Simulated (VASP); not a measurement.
Crystal: FeSnRu2S4.

```xyz
8
Lattice="0.0000 5.4280 0.0000 5.4280 0.0000 0.0000 2.7140 2.7140 -5.3311" Properties=species:S:1:pos:R:3 pbc="T T T"
Fe    0.0000    0.0000    0.0000
Sn    2.7140    2.7140    0.0000
Ru    5.4280    2.7140   -2.6655
Ru    2.7140    5.4280   -2.6655
S     4.0439    4.0439   -3.9237
S     1.3299    4.0981   -1.4074
S     6.8122    6.8122   -3.9237
S     4.0981    1.3299   -1.4074
```

```yaml
Program: VASP 6.6.1
Task: relaxation of cell and atoms
Functional: PBE
Potentials_or_basis: VASP PAW PBE potentials, release 64 (Fe, Sn_d, Ru_pv, S)
Cutoff: 600 eV
k_mesh: 4 × 4 × 4
Occupations: fermi-dirac, width 0.1 eV
Spin: no spin polarisation
```

At the start: pressure -2.0 GPa; volume 19.63 Å³/atom.

Problem. Where does the relaxation end?

Solution. Over 26 steps the energy falls by 184.3 meV/atom and the volume is 19.16 Å³/atom (-2.4 %); space group I-42m (No. 121, to 0.1 Å) before and after.

The path:
```tsv
step	energy change (eV)	largest force (eV/Å)	pressure (GPa)	volume (Å³)
1	0.0000	2.0620	-1.96	157.07
2	-0.7027	1.3916	0.79	151.68
3	-1.0033	0.3779	6.95	144.46
4	-1.2021	0.7265	0.14	154.44
5	-1.2175	0.5102	1.40	152.26
6	-1.2643	0.1892	-0.19	154.72
7	-1.2679	0.1545	-0.75	155.67
8	-1.2893	0.1658	-0.09	154.74
9	-1.3124	0.3154	1.29	152.86
10	-1.3156	0.3981	1.97	151.94
11	-1.3237	0.4003	1.93	151.99
12	-1.3484	0.4041	1.79	152.12
13	-1.3954	0.4031	1.45	152.31
14	-1.4524	0.3779	0.68	152.39
15	-1.4538	0.3693	0.44	152.34
16	-1.4543	0.3714	0.50	152.36
17	-1.4640	0.2653	0.21	152.81
18	-1.4716	0.0851	-0.34	153.70
19	-1.4728	0.0632	-0.05	153.29
20	-1.4729	0.0543	0.13	153.05
21	-1.4734	0.0460	0.09	153.13
22	-1.4741	0.0351	-0.03	153.37
23	-1.4741	0.0367	-0.06	153.42
24	-1.4743	0.0104	0.03	153.31
25	-1.4743	0.0048	0.05	153.28
26	-1.4743	0.0062	0.04	153.28
```

Final structure:
```
Fe Sn Ru S
1.0
     0.00000    5.69165    0.00000
     5.69165    0.00000    0.00000
     2.84583    2.84583   -4.73174
Fe Sn Ru S
1 1 2 4
Direct
  0.00000 0.00000 0.00000
  0.50000 0.50000 0.00000
  0.25000 0.75000 0.50000
  0.75000 0.25000 0.50000
  0.34651 0.34651 0.70890
  0.65349 0.05540 0.29110
  0.94460 0.94460 0.70890
  0.05540 0.65349 0.29110
```

Caveat: the run has no spin polarisation.

Run time: the PBE cell relaxation behind this (8 atoms in its input) took 80 min on one MPI rank of Intel Xeon Platinum 8259CL (Skylake/Cascade Lake). Launch command: `mpirun -np 1 vasp_std > vasp.out`. The host was shared with other jobs.
